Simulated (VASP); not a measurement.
# Os (Fm-3m) in VASP: further runs

Runs on Os. Level: PBEsol. Tasks: single point, relaxation of cell and atoms.

Everything below comes from runs of VASP 6.6.1. Logs are shortened: lines on timing, memory, paths and dates and some standing lists are left out, and cuts for length are marked.

### 1 The cell of the first run

The structure is cubic, space group Fm-3m (No. 225). The conventional cell has a = 3.386 Å, b = 3.386 Å, c = 3.386 Å, α = 90.00°, β = 90.00°, γ = 90.00°. Within 3.2 Å of Os (site symmetry m-3m) lie 12 Os at 2.39 Å.

This isn't the form of Os at room conditions, which is hcp.

### 2 Single point, PBEsol

Contents of INCAR:

```
SYSTEM = Os
PREC = Accurate
ENCUT = 600
EDIFF = 1E-6
ISMEAR = -1
SIGMA = 0.1
LREAL = .FALSE.
LASPH = .TRUE.
NELM = 120
ALGO = Normal
ISIF = 2
LWAVE = .FALSE.
LCHARG = .FALSE.
GGA = PS
NBANDS = 10
GGA_COMPAT = .FALSE.
```

Contents of KPOINTS:

```
regular mesh
0
G
  19 19 19
  0 0 0
```

Contents of POSCAR:

```
Os
1.0
    0.0000000000      1.6930298573      1.6930298573
    1.6930298573      0.0000000000      1.6930298573
    1.6930298573      1.6930298573      0.0000000000
Os
1
Direct
    0.0000000000      0.0000000000      0.0000000000
```

Potentials or basis: VASP PAW PBE potentials, release 64 (Os).

The run is started by

```sh
cat potpaw_PBE.64/Os/POTCAR > POTCAR
mpirun -np 1 vasp_std > vasp.out
```

OUTCAR:

```text
SYSTEM = Os
   PREC = Accurate
   ENCUT = 600
   EDIFF = 1E-6
   ISMEAR = -1
   LREAL = .FALSE.
   LASPH = .TRUE.
   NELM = 120
   ISIF = 2
   GGA = PS

 ion  position               nearest neighbor table
   1  0.000  0.000  0.000-

  LATTYP: Found a face centered cubic cell.
 ALAT       =     3.3860597146

  Lattice vectors:

 A1 = (   0.0000000000,   1.6930298573,   1.6930298573)
 A2 = (   1.6930298573,   0.0000000000,   1.6930298573)
 A3 = (   1.6930298573,   1.6930298573,   0.0000000000)

Analysis of symmetry for initial positions (statically):
=====================================================================
 Subroutine PRICEL returns:
 Original cell was already a primitive cell.

 Routine SETGRP: Setting up the symmetry group for a
 face centered cubic supercell.

 Subroutine GETGRP returns: Found 48 space group operations
 (whereof 48 operations were pure point group operations)
 out of a pool of 48 trial point group operations.

The static configuration has the point symmetry O_h .

Analysis of symmetry for dynamics (positions and initial velocities):
=====================================================================
 Subroutine PRICEL returns:
 Original cell was already a primitive cell.

 Routine SETGRP: Setting up the symmetry group for a
 face centered cubic supercell.

 Subroutine GETGRP returns: Found 48 space group operations
 (whereof 48 operations were pure point group operations)
 out of a pool of 48 trial point group operations.

The dynamic configuration has the point symmetry O_h .

 Subroutine INISYM returns: Found 48 space group operations
 (whereof 48 operations are pure point group operations),
 and found     1 'primitive' translations

----------------------------------------------------------------------------------------

                                     Primitive cell

  volume of cell :       9.7056

  direct lattice vectors                    reciprocal lattice vectors
     0.000000000  1.693029857  1.693029857    -0.295328519  0.295328519  0.295328519
     1.693029857  0.000000000  1.693029857     0.295328519 -0.295328519  0.295328519
     1.693029857  1.693029857  0.000000000     0.295328519  0.295328519 -0.295328519

  length of vectors
     2.394305786  2.394305786  2.394305786     0.511523999  0.511523999  0.511523999

  position of ions in fractional coordinates (direct lattice)
     0.000000000  0.000000000  0.000000000

  ion indices of the primitive-cell ions
   primitive index   ion index
                 1           1

----------------------------------------------------------------------------------------

 KPOINTS: regular mesh

Automatic generation of k-mesh.
 Grid dimensions read from file:
 generate k-points for:   19   19   19

 Generating k-lattice:

  Cartesian coordinates                     Fractional coordinates (reciprocal lattice)
    -0.015543606  0.015543606  0.015543606     0.052631579  0.000000000  0.000000000
     0.015543606 -0.015543606  0.015543606     0.000000000  0.052631579  0.000000000
     0.015543606  0.015543606 -0.015543606     0.000000000  0.000000000  0.052631579

  Length of vectors
     0.026922316  0.026922316  0.026922316

  Shift w.r.t. Gamma in fractional coordinates (k-lattice)
     0.000000000  0.000000000  0.000000000

 Subroutine IBZKPT returns following result:
 ===========================================

 Found    220 irreducible k-points:

 Following reciprocal coordinates:
            Coordinates               Weight
  0.000000  0.000000  0.000000      1.000000
  0.052632  0.000000  0.000000      8.000000
  0.105263  0.000000  0.000000      8.000000
  0.157895  0.000000  0.000000      8.000000
  0.210526  0.000000  0.000000      8.000000
  0.263158  0.000000  0.000000      8.000000
[... 16 lines left out ...]
 -0.315789  0.052632  0.000000     24.000000
 -0.263158  0.052632  0.000000     24.000000
 [... further k-points ...]
   k-points           NKPTS =    220   k-points in BZ     NKDIM =    220   number of bands    NBANDS=     10
   number of dos      NEDOS =    301   number of ions     NIONS =      1
   total plane-waves  NPLWV =   8000
   dimension x,y,z NGX =    20 NGY =   20 NGZ =   20
   dimension x,y,z NGXF=    40 NGYF=   40 NGZF=   40
   ions per type =               1
   NGX,Y,Z   is equivalent  to a cutoff of  13.89, 13.89, 13.89 a.u.
   NGXF,Y,Z  is equivalent  to a cutoff of  27.77, 27.77, 27.77 a.u.
 SYSTEM =  Os
   PREC   = accura    normal or accurate (medium, high low for compatibility)
   ISTART =      0    job   : 0-new  1-cont  2-samecut
   ICHARG =      2    charge: 1-file 2-atom 10-const
   ISPIN  =      1    spin polarized calculation?
   LNONCOLLINEAR =      F non collinear calculations
   LSORBIT =      F    spin-orbit coupling
   LASPH  =      T    aspherical Exc in radial PAW
   ENCUT  =  600.0 eV  44.10 Ry    6.64 a.u.   4.78  4.78  4.78*2*pi/ulx,y,z
   NELM   =    120;   NELMIN=  2; NELMDL= -5     # of ELM steps
   EDIFF  = 0.1E-05   stopping-criterion for ELM
   LREAL  =      F    real-space projection
   EDIFFG = 0.1E-04   stopping-criterion for IOM
   NSW    =      0    number of steps for IOM
   IBRION =     -1    ionic relax: 0-MD 1-quasi-New 2-CG
   NFREE  =      0    steps in history (QN), initial steepest desc. (CG)
   ISIF   =      2    stress and relaxation
   ISYM   =      2    0-nonsym 1-usesym 2-fastsym
   POTIM  = 0.5000    time-step for ionic-motion
   TEBEG  =    0.0;   TEEND  =   0.0 temperature during run
   PSTRESS=    0.0 pullay stress
   NELECT =       8.0000    total number of electrons
   NUPDOWN=      -1.0000    fix difference up-down
   EMIN   =  10.00;   EMAX   =-10.00  energy-range for DOS
   EFERMI =   0.00;   METHOD = LEGACY
   ISMEAR =    -1;   SIGMA  =   0.10  broadening in eV -4-tet -1-fermi 0-gaus
   EFERMI_NEDOS =   21; number of points for ismear=-14 and -15
   IALGO  =     38    algorithm
   IMIX   =      4    mixing-type and parameters
     AMIX     =   0.40;   BMIX     =  1.00
     AMIX_MAG =   1.60;   BMIX_MAG =  1.00
  volume/ion in A,a.u.               =       9.71        65.50
  Fermi-wavevector in a.u.,A,eV,Ry     =   1.534959  2.900653 32.056689  2.356100
  Thomas-Fermi vector in A             =   2.641815
   LORBIT       =      0    0 simple, 1 ext, 2 COOP (PROOUT), +10 PAW based schemes
   GGA     = PS    functional components
   LHFCALC =     F    Hartree Fock is set to
   AEXX    =    0.0000 exact exchange contribution
   IVDW    =     0    specifies the selected vdW correction
   LEPSILON=     F    determine dielectric tensor
   LRPA    =     F    only Hartree local field effects (RPA)
 non-spin polarized calculation
  energy-cutoff  :      600.00
  volume of cell :        9.71
 maximum number of plane-waves:       334
   NGX =  9   NGY =  9   NGZ =  9

 number of electron       8.0000000 magnetization

 Free energy of the ion-electron system (eV)
  ---------------------------------------------------
  ext. energy  EPLUGINS =         0.00000000
  ---------------------------------------------------
  free energy    TOTEN  =        -8.59092906 eV

  energy without entropy =       -8.57817639  energy(sigma->0) =       -8.58455273

 E-fermi :  15.8337     XC(G=0): -16.3064

 val. band max:       15.8158590602   @ k =  -0.4737   0.3158   0.0000
 cond. band min:      15.8452690051   @ k =   0.4737   0.3684   0.0000
 fundamental gap:      0.0294099449
 Fermi energy:        15.8336905651

 k-point     1 :       0.0000    0.0000    0.0000
  band No.  band energies     occupation
      1       1.4768      2.00000
      2      10.5444      2.00000
      3      10.5444      2.00000
      4      10.5444      2.00000
      5      15.8821      0.76268
      6      15.8821      0.76268
      7      29.1913      0.00000
      8      37.5042      0.00000
      9      37.5042      0.00000
     10      37.5042      0.00000

 k-point     2 :       0.0526    0.0000    0.0000
  band No.  band energies     occupation
      1       1.6844      2.00000
      2      10.4023      2.00000
      3      10.6440      2.00000
      4      10.6440      2.00000
      5      15.7819      1.25345
      6      15.7819      1.25345
      7      29.5971      0.00000
      8      36.5709      0.00000
      9      37.8902      0.00000
     10      37.8902      0.00000

 k-point     3 :       0.1053    0.0000    0.0000
  band No.  band energies     occupation
      1       2.2693      2.00000
      2      10.0546      2.00000
      3      10.9083      2.00000
      4      10.9083      2.00000
      5      15.5476      1.89179
      6      15.5476      1.89179
      7      30.6921      0.00000
      8      34.9548      0.00000
      9      39.0100      0.00000
     10      39.0100      0.00000

 k-point     4 :       0.1579    0.0000    0.0000
  band No.  band energies     occupation
      1       3.1009      2.00000
      2       9.7152      2.00000
      3      11.2177      2.00000
      4      11.2177      2.00000
      5      15.3721      1.98040
      6      15.3721      1.98040
      7      31.6947      0.00000
      8      34.0865      0.00000
      9      40.7703      0.00000
     10      40.7703      0.00000
[... 222 lines left out ...]
 k-point    22 :      -0.3684    0.0526    0.0000
  band No.  band energies     occupation
      1       4.3490      2.00000
      2      10.3519      2.00000
      3      10.5966      2.00000
      4      13.5910      2.00000
      5      18.1309      0.00000
      6      19.8591      0.00000
      7      28.6924      0.00000
      8      34.9410      0.00000
      9      42.0056      0.00000
     10      43.8718      0.00000

 k-point    23 :      -0.3158    0.0526    0.0000
  band No.  band energies     occupation
      1       4.5478      2.00000
      2      10.6986      2.00000
      3      10.9077      2.00000
      4      11.9587      2.00000
      5      16.8498      0.00008
      6      18.7187      0.00000
      7      29.1010      0.00000
      8      37.4737      0.00000
      9      43.6970      0.00000
     10      46.4006      0.00000

 k-point    24 :      -0.2632    0.0526    0.0000
  band No.  band energies     occupation
      1       4.6158      2.00000
      2      10.4300      2.00000
      3      11.1408      2.00000
      4      11.2559      2.00000
      5      15.6868      1.62592
      6      17.5438      0.00000
      7      29.8916      0.00000
      8      38.1810      0.00000
      9      44.2428      0.00000
     10      45.6525      0.00000

 [... further k-points ...]

------------------------ aborting loop because EDIFF is reached ----------------------------------------

  FORCE on cell =-STRESS in cart. coord.  units (eV):
  Direction    XX          YY          ZZ          XY          YZ          ZX
  --------------------------------------------------------------------------------------
  -------------------------------------------------------------------------------------
  Total       22.5475040     22.5475040     22.5475040      0.0000000     -0.0000000      0.0000000
  in kB     3722.0757514   3722.0757514   3722.0757514      0.0000000     -0.0000000      0.0000000
  external PRESSURE =    3722.0757514 kB  Pullay stress =       0.0000000 kB

 VOLUME and BASIS-vectors are now :
 -----------------------------------------------------------------------------
  energy-cutoff  :      600.00
  volume of cell :        9.71
      direct lattice vectors                 reciprocal lattice vectors
     0.000000000  1.693029857  1.693029857    -0.295328519  0.295328519  0.295328519
     1.693029857  0.000000000  1.693029857     0.295328519 -0.295328519  0.295328519
     1.693029857  1.693029857  0.000000000     0.295328519  0.295328519 -0.295328519

 POSITION                                       TOTAL-FORCE (eV/Angst)
 -----------------------------------------------------------------------------------
      0.00000      0.00000      0.00000        -0.000000      0.000000      0.000000
 -----------------------------------------------------------------------------------
    total drift:                                0.000000      0.000000      0.000000

  FREE ENERGIE OF THE ION-ELECTRON SYSTEM (eV)
  ---------------------------------------------------
  free  energy   TOTEN  =        -8.5909290643 eV

  energy  without entropy=       -8.5781763884  energy(sigma->0) =       -8.58455273
```

It took 18 s on 1 thread of Intel Xeon 8481C, shared host; peak memory 0.15 GiB.

What came out:

- Free energy: -8.5909 eV
- Pressure: 372.2 GPa
- Band gap on the k mesh: zero (bands 4 and 5 overlap by 6.85 eV)

Levels at points of the mesh, in eV from the Fermi level:
```
           k point  band 1  band 2  band 3  band 4  band 5  band 6  band 7  band 8
(0.00, 0.00, 0.00)  -14.36   -5.29   -5.29   -5.29    0.05    0.05   13.36   21.67
```

Caveat: the cell stands under pressure; the PAW data sets were made with another functional, which shifts forces and pressure a little; spin-orbit coupling is left out, which moves the levels of the heavy elements.

### 3 Relaxation of cell and atoms, PBEsol, target pressure 350 GPa, at which the enthalpy is minimised

Contents of INCAR:

```
SYSTEM = Os
ALGO = Normal
EDIFF = 1E-7
EDIFFG = -0.005
ENCUT = 600
GGA = PS
GGA_COMPAT = .False.
IBRION = 2
ISIF = 3
ISMEAR = -1
LASPH = .True.
LCHARG = .False.
LREAL = .False.
LWAVE = .False.
NELM = 120
NELMIN = 4
NSW = 60
PREC = Accurate
PSTRESS = 3500.0
SIGMA = 0.1
```

Contents of KPOINTS:

```
k-points
0
Gamma
  19 19 19
  0 0 0
```

Contents of POSCAR:

```
Os
1.0
    0.0000000000      1.6930593486      1.6930593486
    1.6930593486      0.0000000000      1.6930593486
    1.6930593486      1.6930593486      0.0000000000
Os
1
Direct
    0.0000000000      0.0000000000      0.0000000000
```

Potentials or basis: VASP PAW PBE potentials, release 64 (Os).

The run is started by

```sh
cat potpaw_PBE.64/Os/POTCAR > POTCAR
mpirun -np 1 vasp_std > vasp.out
```

Wall time 75 s (1 thread of AMD EPYC (Zen 3), shared host); peak memory 0.12 GiB.

Results (log left out):

```yaml
Free_energy: -8.8592 eV
Relaxed_volume: 9.82 Å³/atom
Relaxed_cell: a = 2.404 Å, b = 2.404 Å, c = 2.404 Å, α = 60.00°, β = 60.00°, γ = 60.00°
Space_group_after_relaxing_to_0.1_Å: Fm-3m (No. 225)
Energy_change_on_relaxing_the_run_minimises_the_enthalpy: -267.1 meV/atom
Ionic_steps: 4
Pressure_after_relaxing: 350.0 GPa
Band_gap_on_the_k_mesh: zero (bands 4 and 5 overlap by 6.72 eV)
```

Step by step:
| step | energy change (eV) | largest force (eV/Å) | pressure (GPa) | volume (Å³) |
| --- | --- | --- | --- | --- |
| 1 | 0.0000 | 0.0000 | 372.11 | 9.71 |
| 2 | -2.8292 | 0.0000 | 116.50 | 11.71 |
| 3 | -0.2957 | 0.0000 | 347.59 | 9.84 |
| 4 | -0.2671 | 0.0000 | 349.97 | 9.82 |

Final structure:
```
CELL_PARAMETERS angstrom
0.00000 1.69992 1.69992
1.69992 0.00000 1.69992
1.69992 1.69992 0.00000
ATOMIC_POSITIONS crystal
Os 0.00000 0.00000 0.00000
```

Levels at points of the mesh, in eV from the Fermi level:
| k point | band 1 | band 2 | band 3 | band 4 | band 5 | band 6 | band 7 | band 8 |
| --- | --- | --- | --- | --- | --- | --- | --- | --- |
| (0.00, 0.00, 0.00) | -14.24 | -5.19 | -5.19 | -5.19 | 0.05 | 0.05 | 13.41 | 21.63 |

Caveat: the cell is relaxed towards a set pressure, so the run minimises the enthalpy, not the energy; the PAW data sets were made with another functional, which shifts forces and pressure a little; spin-orbit coupling is left out, which moves the levels of the heavy elements.

The gap in the log of VASP goes by the Fermi energy; the results here count the filled bands.